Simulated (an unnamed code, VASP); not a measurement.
**Si in VASP and in the unnamed code**

Contents of INCAR:

```
SYSTEM = Si
PREC     = Accurate       ! precision mode
ENCUT    = 520            ! plane-wave cutoff, eV
EDIFF    = 1E-6           ! SCF threshold, eV
ISMEAR   = 0              ! smearing method
SIGMA    = 0.15           ! smearing width, eV
LREAL    = .FALSE.        ! projectors in reciprocal space
LASPH    = .TRUE.         ! aspherical terms in the spheres
NELM     = 60             ! most SCF steps
ALGO     = Normal         ! electronic algorithm
ISIF     = 2              ! what is computed and relaxed
LWAVE    = .FALSE.        ! write WAVECAR
LCHARG   = .FALSE.        ! write CHGCAR
NBANDS   = 16             ! bands
```

KPOINTS

```
Automatic mesh
0
G
  16 16 16
  0 0 0
```

File POSCAR:

```
Si
1.0
    0.0000000000      2.7219665533      4.3404798301
    2.5005517919      0.0000000000      4.3404798301
    2.5005517919      2.7219665533      0.0000000000
Si
4
Direct
    0.7297169282      0.2702830718      0.7297169282
    0.2702830718      0.7297169282      0.2702830718
    0.7744251954      0.7744251954      0.2255748046
    0.2255748046      0.2255748046      0.7744251954
```

Input for the unnamed code:

```yaml
crystal:
  lattice:
    - [0.0, 2.7219665533, 4.3404798301]
    - [2.5005517919, 0.0, 4.3404798301]
    - [2.5005517919, 2.7219665533, 0.0]
  atoms:
    - { symbol: Si, position: [0.7297169282, 0.2702830718, 0.7297169282] }
    - { symbol: Si, position: [0.2702830718, 0.7297169282, 0.2702830718] }
    - { symbol: Si, position: [0.7744251954, 0.7744251954, 0.2255748046] }
    - { symbol: Si, position: [0.2255748046, 0.2255748046, 0.7744251954] }
basis:
  ecutwfc: 420
kpoints:
  mp_grid: { grid: [16, 16, 16] }
hamiltonian:
  xc: lda
scf:
  occupations: { method: gaussian, width: 0.15 }
output:
  forces: true
  stress: true
  eigenvalues: true
```

Alike in both runs: task single point; functional LDA; k mesh 16 × 16 × 16; occupations gaussian, width 0.15 eV; no spin polarisation.

|  | VASP | unnamed code |
| --- | --- | --- |
| version | VASP 6.6.1 | unnamed code |
| potentials or method | VASP PAW LDA potentials, release 64 (Si) | scalar-relativistic, plane waves, PAW |
| plane-wave cutoff (eV) | 520 | 420 |
| valence electrons in the cell | 16 | 16 |

|  | VASP | unnamed code | unnamed code less VASP |
| --- | --- | --- | --- |
| gap on the k mesh at the Fermi level (eV) | none | none | - |
| pressure (GPa) | 0.0 | -0.1 | -0.08 |
| traceless stress, the component that is largest in VASP (GPa) | 6.73 | 6.72 | -0.010 |
| rms of the force components (eV/Å) | 0.176 | 0.175 | -0.0010 |

LDA's correlation is that of Perdew and Zunger in VASP and of Perdew and Wang (1992) in the unnamed code. Atom by atom the forces differ by 0.001 eV/Å (rms over components). A gap of «none» marks a metal or a gap that the smearing closes.

Time and hardware:

|  | VASP | unnamed code |
| --- | --- | --- |
| wall time | not given | 38 s |
| run on | 1 core | 1 thread |
| processor | Intel Xeon Platinum 8488C (Sapphire Rapids) | Intel Xeon Platinum 8259CL (Skylake/Cascade Lake) |
| launch command | `mpirun -np 1 vasp_std > vasp.out` | `dft run input.yaml --threads 1 --pin off --max-ram 2560MiB --backend cpu --events-out ev --progress --plain --runs-dir out` |

Each time is that of a single run on a host shared with other jobs, which can slow it. A run may also have computed things that aren't shown. The unnamed code was a development build. These times show the scale of the cost.
